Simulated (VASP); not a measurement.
**SnS2: single point with PBE**

System: SnS2, a slab with vacuum.

```xyz
3
Lattice="3.6706 0.0000 0.0000 -1.8353 3.1788 0.0000 0.0000 0.0000 29.6879" Properties=species:S:1:pos:R:3 pbc="T T T"
Sn    0.0000    0.0000    9.0000
S     0.0000    2.1192   10.4617
S     1.8353    1.0596    7.5383
```

- Program: VASP 6.6.1
- Task: single point
- Functional: PBE
- Potentials or basis: VASP PAW PBE potentials, release 64 (Sn_d, S)
- Cutoff: 400 eV
- k mesh: 8 × 8 × 1
- Occupations: gaussian, width 0.01 eV
- Spin: no spin polarisation
- Dipole correction: yes
- Further INCAR settings: ALGO = Normal; EDIFF = 1e-06; NBANDS = 20; NELMDL = -8

```
Largest force          : 0.289 eV/Å
Band gap on the k mesh : 1.64 eV (least direct gap 1.88 eV)
```

Forces on the atoms (eV/Å):
```
Sn   0.000  0.000  0.000
S    0.000  0.000  0.289
S    0.000  0.000 -0.289
```

Levels at points of the mesh, in eV from the valence-band top:
| k point | band 11 | band 12 | band 13 | band 14 | band 15 | band 16 |
| --- | --- | --- | --- | --- | --- | --- |
| (0.00, 0.00, 0.00) | -0.49 | -0.10 | -0.10 | 2.49 | 3.85 | 5.47 |
| (0.50, 0.00, 0.00) | -1.97 | -0.45 | -0.24 | 1.64 | 4.85 | 6.41 |

It took 93 s on 1 thread of Intel Xeon 8481C, with other jobs on the host, peak memory 0.33 GiB.

Caveat: spin-orbit coupling is left out, which moves the levels of the heavy elements.
